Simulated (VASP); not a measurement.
Mo2N: single point with PBE+D3(BJ)

Slab: Mo2N, a slab with vacuum.

```
Mo N
1.0
     2.77167    0.00000    0.00000
    -1.38584    2.40034    0.00000
     0.00000    0.00000   19.82087
Mo N
2 1
Direct
  0.33333 0.66667 0.34413
  0.66667 0.33333 0.20181
  0.00000 0.00000 0.27297
```

```json
{
  "Program": "VASP 6.6.1",
  "Task": "single point",
  "Functional": "PBE",
  "Dispersion": "D3(BJ)",
  "Potentials or basis": "VASP PAW PBE potentials, release 64 (Mo_sv, N)",
  "Cutoff": "520 eV",
  "k mesh": "12 × 12 × 1",
  "Occupations": "gaussian, width 0.1 eV",
  "Spin": "no spin polarisation",
  "Dipole correction": "yes",
  "Further INCAR settings": "ALGO = Normal; EDIFF = 1e-06; NBANDS = 24; NELMDL = -8"
}
```

```
Largest force              : 0.055 eV/Å
Dispersion energy per atom : -0.342 eV
```

Forces on the atoms (eV/Å):
```
Mo   0.000  0.000 -0.055
Mo   0.000  0.000  0.055
N    0.000  0.000  0.000
```

Levels at points of the mesh, in eV from the Fermi level:
```csv
k point,band 12,band 13,band 14,band 15,band 16,band 17,band 18,band 19,band 20,band 21
"(0.00, 0.00, 0.00)",-4.52,-4.14,-1.13,-1.13,-0.97,-0.94,-0.47,0.49,0.49,1.12
"(0.50, 0.00, 0.00)",-5.12,-4.59,-2.01,-0.74,0.45,1.06,1.10,2.34,3.23,3.78
```

It took 63 s on 1 thread of Intel(R) Xeon(R) 6975P-C (Granite Rapids), on a shared host, peak memory 0.28 GiB.
